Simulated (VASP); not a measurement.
# Ge2As: single point with PBE

Crystal: Ge2As.

```
CELL_PARAMETERS angstrom
3.93740 0.00000 0.00000
-1.96870 3.40989 0.00000
0.00000 0.00000 11.14777
ATOMIC_POSITIONS crystal
Ge 0.33333 0.66667 0.96134
Ge 0.66667 0.33333 0.03866
Ge 0.33333 0.66667 0.73787
Ge 0.66667 0.33333 0.26213
As 0.33333 0.66667 0.35999
As 0.66667 0.33333 0.64001
```

- Program: VASP 6.6.1
- Task: single point
- Functional: PBE
- Potentials or basis: VASP PAW PBE potentials, release 64 (Ge_d, As)
- Cutoff: 500 eV
- k mesh: 5 × 5 × 2
- Occupations: gaussian, width 0.2 eV
- Spin: no spin polarisation

```yaml
Pressure: 0.0 GPa
Largest_force: 0.035 eV/Å
Band_gap_on_the_k_mesh: 0.44 eV
```

Forces in eV/Å, atoms in the order of the input:
```
Ge   0.000  0.000  0.013
Ge   0.000  0.000 -0.013
Ge   0.000  0.000  0.022
Ge   0.000  0.000 -0.022
As   0.000  0.000  0.035
As   0.000  0.000 -0.035
```

Stress tensor (GPa, compression positive):
```
-0.09  0.00  0.00
 0.00 -0.09  0.00
 0.00  0.00  0.27
```

Levels at points of the mesh, in eV from the valence-band top:
| k point | band 29 | band 30 | band 31 | band 32 | band 33 | band 34 | band 35 | band 36 | band 37 | band 38 |
| --- | --- | --- | --- | --- | --- | --- | --- | --- | --- | --- |
| (0.00, 0.00, 0.00) | -0.82 | -0.80 | -0.80 | -0.06 | -0.06 | 0.80 | 0.87 | 1.92 | 2.69 | 2.69 |
| (0.00, 0.00, 0.50) | -0.97 | -0.97 | -0.01 | -0.01 | 0.00 | 0.44 | 1.26 | 1.42 | 2.73 | 2.73 |

It took 100 s on 1 thread of Intel Xeon 8481C (shared host), peak memory 0.27 GiB.

Caveat: this functional lacks dispersion, which binds layers or chains, so the pressure and a relaxed spacing across them are unreliable. A k mesh can miss the band edges.
